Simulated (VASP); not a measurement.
Sr2Ge2As: single point with PBE

The system is Sr2Ge2As.

```
Sr Ge As
1.0
     4.22766    0.00000    0.00000
    -2.11383    3.66126    0.00000
     0.00000    0.00000    9.39242
Sr Ge As
2 2 1
Direct
  0.33333 0.66667 0.19109
  0.66667 0.33333 0.80891
  0.33333 0.66667 0.55273
  0.66667 0.33333 0.44727
  0.00000 0.00000 0.00000
```

```json
{"Program": "VASP 6.6.1", "Task": "single point", "Functional": "PBE", "Potentials or basis": "VASP PAW PBE potentials, release 64 (Sr_sv, Ge_d, As)", "Cutoff": "520 eV", "k mesh": "12 × 12 × 4", "Occupations": "gaussian, width 0.1 eV", "Spin": "no spin polarisation", "Dipole correction": "no", "Further INCAR settings": "ALGO = Normal; EDIFF = 1e-06; NBANDS = 34"}
```

```
Pressure               : 1.1 GPa
Largest force          : 0.022 eV/Å
Band gap on the k mesh : zero (an odd number of electrons rules out a gap without spin polarisation)
```

Forces in eV/Å, atoms in the order of the input:
```
Sr   0.000  0.000  0.022
Sr   0.000  0.000 -0.022
Ge   0.000  0.000  0.011
Ge   0.000  0.000 -0.011
As   0.000  0.000  0.000
```

Levels at points of the mesh, in eV from the Fermi level:
| k point | band 23 | band 24 | band 25 | band 26 | band 27 | band 28 | band 29 | band 30 | band 31 | band 32 |
| --- | --- | --- | --- | --- | --- | --- | --- | --- | --- | --- |
| (0.00, 0.00, 0.00) | -0.33 | -0.33 | -0.05 | 0.09 | 0.09 | 0.19 | 3.06 | 3.06 | 3.68 | 3.68 |
| (0.50, 0.00, 0.00) | -2.03 | -1.65 | -0.97 | -0.80 | -0.15 | 0.82 | 2.10 | 3.11 | 3.70 | 4.35 |
| (0.00, 0.00, 0.50) | -0.45 | -0.45 | 0.04 | 0.29 | 0.29 | 1.53 | 2.32 | 2.67 | 2.67 | 4.28 |
| (0.50, 0.00, 0.50) | -1.63 | -1.49 | -0.83 | -0.81 | -0.21 | 1.03 | 1.27 | 3.99 | 4.04 | 4.12 |

Run time: 3.4 min on 1 thread of Intel(R) Xeon(R) 6975P-C (Granite Rapids), with other jobs on the host, peak memory 0.48 GiB.

Caveat: an odd number of electrons without spin polarisation forces a metal; a magnetic or distorted state may lie lower.
